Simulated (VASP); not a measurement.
Wanted: the native input for a VASP 6.6.1 run.

```yaml
Task: G0W0 quasiparticle levels
Functional: PBE
Potentials_or_basis: VASP PAW PBE potentials, release 64 (O_GW, Mg_GW, S_GW)
Cutoff: 500 eV
k_mesh: 2 × 2 × 2
Occupations: gaussian, width 0.01 eV
Spin: no spin polarisation
Dipole_correction: no
GW_scheme: G0W0
GW_iterations: 1
Cutoff_of_the_response_function: 60
Frequency_points: 48
Empty_bands: 144
Further_INCAR_settings: ALGO = EVGW0; EDIFF = 1e-08; NBANDS = 152
```

The system is Mg2SO.

```
O Mg S
1.0
     3.40839    0.00000    0.00000
     0.00000    3.40839    0.00000
     0.00000    0.00000    4.76112
O Mg S
1 2 1
Direct
  0.00000 0.00000 0.00000
  0.00000 0.00000 0.50000
  0.50000 0.50000 0.00000
  0.50000 0.50000 0.50000
```

These files were run (other wordings do the same):

POSCAR

```
Mg2SO
1.0
    3.4083939418      0.0000000000      0.0000000000
    0.0000000000      3.4083939418      0.0000000000
    0.0000000000      0.0000000000      4.7611186746
O Mg S
1 2 1
Direct
    0.0000000000      0.0000000000      0.0000000000
    0.0000000000      0.0000000000      0.5000000000
    0.5000000000      0.5000000000      0.0000000000
    0.5000000000      0.5000000000      0.5000000000
```

INCAR.step1

```
ALGO = Normal
EDIFF = 1E-8
ENCUT = 500
GGA = PE
ISMEAR = 0
LASPH = T
LCHARG = F
LREAL = F
LWAVE = T
NELM = 60
PREC = Accurate
SIGMA = 0.01
```

INCAR.step2

```
ALGO = Exact
EDIFF = 1E-8
ENCUT = 500
GGA = PE
ISMEAR = 0
ISTART = 1
LASPH = T
LCHARG = F
LOPTICS = T
LREAL = F
LWAVE = T
NBANDS = 152
NELM = 1
PREC = Accurate
SIGMA = 0.01
```

INCAR.step3

```
ALGO = EVGW0
EDIFF = 1E-8
ENCUT = 500
ENCUTGW = 60.0
GGA = PE
ISMEAR = 0
ISTART = 1
LASPH = T
LCHARG = F
LREAL = F
LWAVE = F
NBANDS = 152
NBANDSGW = 16
NELMGW = 1
NOMEGA = 48
PREC = Accurate
PRECFOCK = Fast
SIGMA = 0.01
```

KPOINTS

```
k-points
0
Gamma
  2 2 2
```

Potentials or basis: VASP PAW PBE potentials, release 64 (O_GW, Mg_GW, S_GW).

Command:

```sh
$ cat potpaw_PBE.64/O_GW/POTCAR potpaw_PBE.64/Mg_GW/POTCAR potpaw_PBE.64/S_GW/POTCAR > POTCAR
$ cp INCAR.step1 INCAR
$ mpirun -np 1 vasp_std > vasp.out
$ cp INCAR.step2 INCAR
$ mpirun -np 1 vasp_std > vasp.out
$ cp INCAR.step3 INCAR
$ mpirun -np 1 vasp_std > vasp.out
```

Results of the run:

The band gap on the k mesh, mean-field level is 3.08 eV, direct. The quasiparticle gap is 4.14 eV. The least direct quasiparticle gap is 4.14 eV.

Caveat: the k points lie up to 0.92 Å⁻¹ apart; bands, screening cutoff and mesh are small and nothing is extrapolated, so the quasiparticle values aren't converged.

Wall time 110 s on 1 thread of Intel Xeon 8259CL, with other jobs on the host, peak memory 0.56 GiB.
